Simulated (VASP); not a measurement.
# TaW2N4 (I-42m) in VASP: single point with PBE

Aim: the single point of TaW2N4 with PBE.

Everything below comes from runs of VASP 6.6.1. Logs are shortened: lines on timing, memory, paths and dates and some standing lists are left out, and cuts for length are marked.

### Step 1. The cell of the first run

It takes space group I-42m (No. 121, tetragonal). Conventional cell: a = 4.663 Å, b = 4.663 Å, c = 9.361 Å, α = 90.00°, β = 90.00°, γ = 90.00°. Within 2.7 Å of Ta (site symmetry -42m) lie 4 N at 2.00 Å. W (site symmetry -4) has 4 N at 1.96 Å within 2.6 Å. Within 2.6 Å of N (site symmetry m) lie 2 W at 1.96 Å and 1 Ta at 2.00 Å.

The cell was generated, and may not be a known phase.

### Step 2. Single point, PBE

File INCAR:

```
SYSTEM = TaW2N4
PREC = Accurate ; ENCUT = 600
EDIFF = 1E-6 ; ISMEAR = 0
SIGMA = 0.15 ; LREAL = .FALSE.
LASPH = .TRUE. ; NELM = 120
ALGO = Normal ; ISIF = 2
LWAVE = .FALSE. ; LCHARG = .FALSE.
GGA = PE ; NBANDS = 38
GGA_COMPAT = .FALSE.
```

File KPOINTS:

```
Automatic mesh
0
G
  4 4 4
  0 0 0
```

File POSCAR:

```
TaW2N4
1.0
   -2.3312770783      2.3312770783      4.6806679046
    2.3312770783     -2.3312770783      4.6806679046
    2.3312770783      2.3312770783     -4.6806679046
Ta W N
1 2 4
Direct
    0.5000000000      0.5000000000      0.0000000000
    0.2500000000      0.7500000000      0.5000000000
    0.7500000000      0.2500000000      0.5000000000
    0.4047406991      0.4047406991      0.5350096287
    0.5952593009      0.1302689296      0.0000000000
    0.1302689296      0.5952593009      0.0000000000
    0.8697310704      0.8697310704      0.4649903713
```

Potentials or basis: VASP PAW PBE potentials, release 64 (Ta_pv, W_sv, N).

Command:

```bash
> cat potpaw_PBE.64/Ta_pv/POTCAR potpaw_PBE.64/W_sv/POTCAR potpaw_PBE.64/N/POTCAR > POTCAR
> mpirun -np 1 vasp_std > vasp.out
```

OUTCAR:

```text
SYSTEM = TaW2N4
   PREC = Accurate
   ENCUT = 600
   EDIFF = 1E-6
   ISMEAR = 0
   LREAL = .FALSE.
   LASPH = .TRUE.
   NELM = 120
   ISIF = 2
   GGA = PE

 ion  position               nearest neighbor table
   1  0.500  0.500  0.000-   4 2.00   5 2.00   6 2.00   7 2.00   2 3.30   3 3.30   2 3.30   3 3.30
                             2 3.30   3 3.30   2 3.30   3 3.30
   2  0.250  0.750  0.500-   5 1.96   4 1.96   7 1.96   6 1.96   3 3.30   3 3.30   3 3.30   3 3.30
                             1 3.30   1 3.30   1 3.30   1 3.30
   3  0.750  0.250  0.500-   6 1.96   4 1.96   7 1.96   5 1.96   2 3.30   2 3.30   2 3.30   2 3.30
                             1 3.30   1 3.30   1 3.30   1 3.30
   4  0.405  0.405  0.535-   2 1.96   3 1.96   1 2.00
   5  0.595  0.130  0.000-   2 1.96   3 1.96   1 2.00
   6  0.130  0.595  0.000-   3 1.96   2 1.96   1 2.00
   7  0.870  0.870  0.465-   2 1.96   3 1.96   1 2.00

  LATTYP: Found a body centered tetragonal cell.
 ALAT       =     4.6625541566
 C/A-ratio  =     2.0077698821

  Lattice vectors:

 A1 = (  -2.3312770783,   2.3312770783,   4.6806679046)
 A2 = (   2.3312770783,  -2.3312770783,   4.6806679046)
 A3 = (   2.3312770783,   2.3312770783,  -4.6806679046)

Analysis of symmetry for initial positions (statically):
=====================================================================
 Subroutine PRICEL returns:
 Original cell was already a primitive cell.

 Routine SETGRP: Setting up the symmetry group for a
 body centered tetragonal supercell.

 Subroutine GETGRP returns: Found  8 space group operations
 (whereof  8 operations were pure point group operations)
 out of a pool of 16 trial point group operations.

The static configuration has the point symmetry D_2d.

Analysis of symmetry for dynamics (positions and initial velocities):
=====================================================================
 Subroutine PRICEL returns:
 Original cell was already a primitive cell.

 Routine SETGRP: Setting up the symmetry group for a
 body centered tetragonal supercell.

 Subroutine GETGRP returns: Found  8 space group operations
 (whereof  8 operations were pure point group operations)
 out of a pool of 16 trial point group operations.

The dynamic configuration has the point symmetry D_2d.

 Subroutine INISYM returns: Found  8 space group operations
 (whereof  8 operations are pure point group operations),
 and found     1 'primitive' translations

----------------------------------------------------------------------------------------

                                     Primitive cell

  volume of cell :     101.7550

  direct lattice vectors                    reciprocal lattice vectors
    -2.331277078  2.331277078  4.680667905     0.000000000  0.214474721  0.106822362
     2.331277078 -2.331277078  4.680667905     0.214474721  0.000000000  0.106822362
     2.331277078  2.331277078 -4.680667905     0.214474721  0.214474721  0.000000000

  length of vectors
     5.725238656  5.725238656  5.725238656     0.239604722  0.239604722  0.303313059

  position of ions in fractional coordinates (direct lattice)
     0.500000000  0.500000000  0.000000000
     0.250000000  0.750000000  0.500000000
     0.750000000  0.250000000  0.500000000
     0.404740699  0.404740699  0.535009629
     0.595259301  0.130268930  0.000000000
     0.130268930  0.595259301  0.000000000
     0.869731070  0.869731070  0.464990371

  ion indices of the primitive-cell ions
   primitive index   ion index
                 1           1
                 2           2
                 3           3
                 4           4
                 5           5
                 6           6
                 7           7

----------------------------------------------------------------------------------------

 KPOINTS: Automatic mesh

Automatic generation of k-mesh.
 Grid dimensions read from file:
 generate k-points for:    4    4    4

 Generating k-lattice:

  Cartesian coordinates                     Fractional coordinates (reciprocal lattice)
     0.000000000  0.053618680  0.026705590     0.250000000 -0.000000000  0.000000000
     0.053618680  0.000000000  0.026705590    -0.000000000  0.250000000  0.000000000
     0.053618680  0.053618680  0.000000000     0.000000000  0.000000000  0.250000000

  Length of vectors
     0.059901180  0.059901180  0.075828265

  Shift w.r.t. Gamma in fractional coordinates (k-lattice)
     0.000000000  0.000000000  0.000000000

 Subroutine IBZKPT returns following result:
 ===========================================

 Found     13 irreducible k-points:

 Following reciprocal coordinates:
            Coordinates               Weight
  0.000000  0.000000  0.000000      1.000000
  0.250000 -0.000000  0.000000      8.000000
  0.500000 -0.000000  0.000000      4.000000
  0.250000  0.250000  0.000000      8.000000
  0.500000  0.250000  0.000000     16.000000
 -0.250000  0.250000  0.000000      4.000000
  0.500000  0.500000  0.000000      2.000000
  0.250000  0.250000  0.250000      2.000000
 -0.250000  0.250000  0.250000      4.000000
  0.500000  0.500000  0.250000      4.000000
 -0.250000  0.500000  0.250000      8.000000
 -0.250000 -0.250000  0.250000      2.000000
  0.500000  0.500000  0.500000      1.000000
   k-points           NKPTS =     13   k-points in BZ     NKDIM =     13   number of bands    NBANDS=     38
   number of dos      NEDOS =    301   number of ions     NIONS =      7
   total plane-waves  NPLWV = 110592
   dimension x,y,z NGX =    48 NGY =   48 NGZ =   48
   dimension x,y,z NGXF=    96 NGYF=   96 NGZF=   96
   ions per type =               1   2   4
   NGX,Y,Z   is equivalent  to a cutoff of  13.94, 13.94, 13.94 a.u.
   NGXF,Y,Z  is equivalent  to a cutoff of  27.88, 27.88, 27.88 a.u.
 SYSTEM =  TaW2N4
   PREC   = accura    normal or accurate (medium, high low for compatibility)
   ISTART =      0    job   : 0-new  1-cont  2-samecut
   ICHARG =      2    charge: 1-file 2-atom 10-const
   ISPIN  =      1    spin polarized calculation?
   LNONCOLLINEAR =      F non collinear calculations
   LSORBIT =      F    spin-orbit coupling
   LASPH  =      T    aspherical Exc in radial PAW
   ENCUT  =  600.0 eV  44.10 Ry    6.64 a.u.  11.43 11.43 11.43*2*pi/ulx,y,z
   NELM   =    120;   NELMIN=  2; NELMDL= -5     # of ELM steps
   EDIFF  = 0.1E-05   stopping-criterion for ELM
   LREAL  =      F    real-space projection
   EDIFFG = 0.1E-04   stopping-criterion for IOM
   NSW    =      0    number of steps for IOM
   IBRION =     -1    ionic relax: 0-MD 1-quasi-New 2-CG
   NFREE  =      0    steps in history (QN), initial steepest desc. (CG)
   ISIF   =      2    stress and relaxation
   ISYM   =      2    0-nonsym 1-usesym 2-fastsym
   POTIM  = 0.5000    time-step for ionic-motion
   TEBEG  =    0.0;   TEEND  =   0.0 temperature during run
   PSTRESS=    0.0 pullay stress
   NELECT =      59.0000    total number of electrons
   NUPDOWN=      -1.0000    fix difference up-down
   EMIN   =  10.00;   EMAX   =-10.00  energy-range for DOS
   EFERMI =   0.00;   METHOD = LEGACY
   ISMEAR =     0;   SIGMA  =   0.15  broadening in eV -4-tet -1-fermi 0-gaus
   EFERMI_NEDOS =   21; number of points for ismear=-14 and -15
   IALGO  =     38    algorithm
   IMIX   =      4    mixing-type and parameters
     AMIX     =   0.40;   BMIX     =  1.00
     AMIX_MAG =   1.60;   BMIX_MAG =  1.00
  volume/ion in A,a.u.               =      14.54        98.10
  Fermi-wavevector in a.u.,A,eV,Ry     =   1.365129  2.579719 25.355500  1.863577
  Thomas-Fermi vector in A             =   2.491384
   LORBIT       =      0    0 simple, 1 ext, 2 COOP (PROOUT), +10 PAW based schemes
   GGA     = PE    functional components
   LHFCALC =     F    Hartree Fock is set to
   AEXX    =    0.0000 exact exchange contribution
   IVDW    =     0    specifies the selected vdW correction
   LEPSILON=     F    determine dielectric tensor
   LRPA    =     F    only Hartree local field effects (RPA)
 non-spin polarized calculation
 Gauss-broadening in eV      SIGMA  =   0.15
  energy-cutoff  :      600.00
  volume of cell :      101.75
 maximum number of plane-waves:      3416
 NGX is ok and might be reduce to    48

 number of electron      59.0000003 magnetization

 Free energy of the ion-electron system (eV)
  ---------------------------------------------------
  ext. energy  EPLUGINS =         0.00000000
  ---------------------------------------------------
  free energy    TOTEN  =       -72.43415558 eV

  energy without entropy =      -72.39139350  energy(sigma->0) =      -72.41277454

 E-fermi :   6.0606     XC(G=0): -10.9712

 val. band max:        6.0422390744   @ k =   0.5000   0.5000   0.2500
 cond. band min:       6.0818963811   @ k =  -0.2500   0.5000   0.2500
 fundamental gap:      0.0396573067
 Fermi energy:         6.0605689885

 k-point     1 :       0.0000    0.0000    0.0000
  band No.  band energies     occupation
      1     -69.0857      2.00000
      2     -69.0741      2.00000
      3     -33.5640      2.00000
      4     -33.5640      2.00000
      5     -33.3763      2.00000
      6     -33.3763      2.00000
[... 30 lines left out ...]
     37       9.1283      0.00000
     38       9.6967      0.00000

 k-point     2 :       0.2500   -0.0000    0.0000
  band No.  band energies     occupation
      1     -69.0840      2.00000
      2     -69.0758      2.00000
      3     -33.5386      2.00000
      4     -33.5377      2.00000
      5     -33.4060      2.00000
      6     -33.4051      2.00000
[... 30 lines left out ...]
     37       8.9946      0.00000
     38       9.8515      0.00000

 k-point     3 :       0.5000   -0.0000    0.0000
  band No.  band energies     occupation
      1     -69.0799      2.00000
      2     -69.0799      2.00000
      3     -33.4746      2.00000
      4     -33.4735      2.00000
      5     -33.4728      2.00000
      6     -33.4726      2.00000
[... 30 lines left out ...]
     37       9.4927      0.00000
     38      10.2299      0.00000

 k-point     4 :       0.2500    0.2500    0.0000
  band No.  band energies     occupation
      1     -69.0828      2.00000
      2     -69.0770      2.00000
      3     -33.5735      2.00000
      4     -33.4812      2.00000
      5     -33.4655      2.00000
      6     -33.3692      2.00000
[... 30 lines left out ...]
     37       9.4209      0.00000
     38      10.2715      0.00000
[... 252 lines left out ...]
      4     -33.5386      2.00000
      5     -33.4056      2.00000
      6     -33.4052      2.00000
[... 30 lines left out ...]
     37       9.3094      0.00000
     38       9.6622      0.00000

 k-point    12 :      -0.2500   -0.2500    0.2500
  band No.  band energies     occupation
      1     -69.0857      2.00000
      2     -69.0741      2.00000
      3     -33.5647      2.00000
      4     -33.5647      2.00000
      5     -33.3760      2.00000
      6     -33.3760      2.00000
[... 30 lines left out ...]
     37       9.8512      0.00000
     38      10.0595      0.00000

 k-point    13 :       0.5000    0.5000    0.5000
  band No.  band energies     occupation
      1     -69.0857      2.00000
      2     -69.0741      2.00000
      3     -33.5654      2.00000
      4     -33.5654      2.00000
      5     -33.3757      2.00000
      6     -33.3757      2.00000
[... 30 lines left out ...]
     37       9.9589      0.00000
     38      10.1187      0.00000

------------------------ aborting loop because EDIFF is reached ----------------------------------------

  FORCE on cell =-STRESS in cart. coord.  units (eV):
  Direction    XX          YY          ZZ          XY          YZ          ZX
  --------------------------------------------------------------------------------------
  -------------------------------------------------------------------------------------
  Total        0.6269540      0.6269540      0.6181728      0.0000000     -0.0000000      0.0000000
  in kB        9.8716704      9.8716704      9.7334060      0.0000000     -0.0000000      0.0000000
  external PRESSURE =       9.8255823 kB  Pullay stress =       0.0000000 kB

 VOLUME and BASIS-vectors are now :
 -----------------------------------------------------------------------------
  energy-cutoff  :      600.00
  volume of cell :      101.75
      direct lattice vectors                 reciprocal lattice vectors
    -2.331277078  2.331277078  4.680667905     0.000000000  0.214474721  0.106822362
     2.331277078 -2.331277078  4.680667905     0.214474721  0.000000000  0.106822362
     2.331277078  2.331277078 -4.680667905     0.214474721  0.214474721  0.000000000

 POSITION                                       TOTAL-FORCE (eV/Angst)
 -----------------------------------------------------------------------------------
      0.00000      0.00000      4.68067         0.000000     -0.000000     -0.000000
      2.33128     -0.00000      2.34033         0.000000     -0.000000     -0.000000
     -0.00000      2.33128      2.34033         0.000000     -0.000000      0.000000
      1.24726      1.24726      1.28471        -0.018042     -0.018042     -0.071490
     -1.08402      1.08402      3.39596        -0.018042      0.018042      0.071490
      1.08402     -1.08402      3.39596         0.018042     -0.018042      0.071490
      1.08402      1.08402      5.96538         0.018042      0.018042     -0.071490
 -----------------------------------------------------------------------------------
    total drift:                               -0.000001     -0.000001     -0.000000

  FREE ENERGIE OF THE ION-ELECTRON SYSTEM (eV)
  ---------------------------------------------------
  free  energy   TOTEN  =       -72.4341555789 eV

  energy  without entropy=      -72.3913935003  energy(sigma->0) =      -72.41277454
```

Run time: 1.9 min. Hardware: 1 thread of Intel Xeon (Emerald Rapids), shared host; peak memory 0.35 GiB.

What came out:

```
Free energy            : -72.4342 eV
Pressure               : 1.0 GPa
Largest force          : 0.076 eV/Å
Band gap on the k mesh : zero (an odd number of electrons rules out a gap without spin polarisation)
```

Forces on the atoms (eV/Å):
```
Ta   0.000  0.000  0.000
W    0.000  0.000  0.000
W    0.000  0.000  0.000
N   -0.018 -0.018 -0.071
N   -0.018  0.018  0.071
N    0.018 -0.018  0.071
N    0.018  0.018 -0.071
```

Caveat: the k points lie up to 0.38 Å⁻¹ apart, too coarse for converged energies and pressures of a metal; spin-orbit coupling is left out, which moves the levels of the heavy elements; an odd number of electrons without spin polarisation forces a metal; a magnetic or distorted state may lie lower.

The gap in the log of VASP goes by the Fermi energy; the results here count the filled bands.